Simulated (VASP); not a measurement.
Runs of VASP 6.6.1 on CO. The cells are those of the table. 

| cell | gap on the mesh (eV) | pressure (GPa) | largest force (eV/Å) |
| --- | --- | --- | --- |
| a = 5.953, b = 5.953, c = 12.411 Å, angles 101.5, 78.5, 90.0°, 16 atoms | 6.09 | 1.2 | 1.09 |
| a = 5.953, b = 5.953, c = 13.818 Å, angles 111.0, 69.0, 90.0°, 16 atoms | 5.98 | 1.2 | 1.13 |
| a = 5.953, b = 5.953, c = 11.926 Å, angles 92.4, 87.6, 90.0°, 16 atoms | (b) | 1.1 | 1.04 |
| a = 5.953, b = 5.953, c = 12.090 Å, angles 97.1, 82.9, 90.0°, 16 atoms | 6.01 | (a) | 1.09 |

Alike in all rows: task single point; level PBEsol; potentials or basis VASP PAW PBE potentials, release 64 (C, O); no spin polarisation; k mesh 4 × 4 × 2; cutoff (eV) 520; smearing gaussian 0.05 eV.

Fill in the values left out.

(a) 1.3; (b) 6.11.

Caveats: this functional lacks dispersion, which holds the molecules together, so the pressure and a relaxed volume are unreliable; the PAW data sets were made with another functional, which shifts forces and pressure a little.

A k mesh can miss the band edges.

Timing: 4 timed runs behind this (PBEsol single point; inputs of 16 atoms) needed 4.5 to 19 min of wall time each, on one MPI rank of Intel Xeon 6975P-C (Granite Rapids) or Intel Xeon 8259CL. Launch command: `mpirun -np 1 vasp_std > vasp.out`. The hosts were shared with other jobs, which can slow a run.
